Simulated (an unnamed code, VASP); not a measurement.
# Os: VASP beside the unnamed code

POSCAR

```
Os
1.0
    2.7393806551      0.0000000000      0.0000000000
   -1.3696903275      2.3723732379      0.0000000000
    0.0000000000      0.0000000000      4.3138178725
Os
2
Direct
    0.3333333333      0.6666666667      0.2500000000
    0.6666666667      0.3333333333      0.7500000000
```

The input INCAR.step1:

```
SYSTEM = Os
PREC     = Accurate       ! precision mode
ENCUT    = 620            ! plane-wave cutoff, eV
ISMEAR   = -1             ! smearing method
SIGMA    = 0.01           ! smearing width, eV
LREAL    = .FALSE.        ! projectors in reciprocal space
LASPH    = .TRUE.         ! aspherical terms in the spheres
NELM     = 120            ! most SCF steps
NBANDS   = 23             ! bands
GGA      = PE             ! functional
ALGO     = Normal         ! electronic algorithm
EDIFF    = 1E-5           ! SCF threshold, eV
LWAVE    = .TRUE.         ! write WAVECAR
LCHARG   = .FALSE.        ! write CHGCAR
GGA_COMPAT= .FALSE.
```

The input INCAR.step2:

```
SYSTEM = Os
PREC     = Accurate       ! precision mode
ENCUT    = 620            ! plane-wave cutoff, eV
EDIFF    = 1E-6           ! SCF threshold, eV
ISMEAR   = -1             ! smearing method
SIGMA    = 0.01           ! smearing width, eV
LREAL    = .FALSE.        ! projectors in reciprocal space
LASPH    = .TRUE.         ! aspherical terms in the spheres
NELM     = 120            ! most SCF steps
ALGO     = Normal         ! electronic algorithm
ISIF     = 2              ! what is computed and relaxed
LWAVE    = .FALSE.        ! write WAVECAR
LCHARG   = .FALSE.        ! write CHGCAR
METAGGA  = R2SCAN         ! meta-GGA
LMIXTAU  = .TRUE.       
NBANDS   = 23             ! bands
ISTART   = 1            
GGA_COMPAT= .FALSE.
```

The input KPOINTS:

```
regular mesh
0
G
  13 13 7
  0 0 0
```

Input for the unnamed code:

```yaml
crystal:
  lattice:
    - [2.7393806551, 0.0, 0.0]
    - [-1.3696903275, 2.3723732379, 0.0]
    - [0.0, 0.0, 4.3138178725]
  atoms:
    - { symbol: Os, position: [0.3333333333, 0.6666666667, 0.25] }
    - { symbol: Os, position: [0.6666666667, 0.3333333333, 0.75] }
hamiltonian:
  xc: r2scan
  pseudopotentials:
    kind: paw
    paw:
      Os: "pseudopotentials/Os.paw"
basis:
  ecutwfc: 500
  fft_grid_basis: typed
kpoints:
  mp_grid: { grid: [13, 13, 7], shift: [0, 0, 0] }
magnetization:
  spin_polarized: false
scf:
  occupations: { method: fermi_dirac, width: 0.01 }
  lower_state_search: "off"
output:
  stress: true
```

Alike in both runs: task single point; functional r2SCAN; k mesh 13 × 13 × 7; occupations fermi-dirac, width 0.01 eV; no spin polarisation.

|  | VASP | unnamed code |
| --- | --- | --- |
| version | VASP 6.6.1 | unnamed code |
| potentials or method | VASP PAW PBE potentials, release 64 (Os_sv_GW) | plane waves (500 eV) with PAW, scalar-relativistic |
| plane-wave cutoff (eV) | 620 | 500 |
| valence electrons in the cell | 32 | 32 |

|  | VASP | unnamed code | unnamed code less VASP |
| --- | --- | --- | --- |
| pressure (GPa) | -1.0 | -0.3 | +0.75 |
| traceless stress, the component that is largest in VASP (GPa) | -0.22 | -0.22 | +0.002 |

VASP's potentials were made for PBE, not for r2SCAN.

Spin-orbit coupling is off throughout.

Time and hardware:

- unnamed code: 2.5 s of wall time on 2 threads of an Arm Neoverse V2, started by `dft run input.yaml --threads 2 --pin off --max-ram 5120MiB --backend cpu --events-out ev --progress --plain --runs-dir out`.

Each time is that of a single run on a shared host, so it is rough. A time includes anything else that the run computed. The unnamed code was a development build. These times show the scale of the cost.
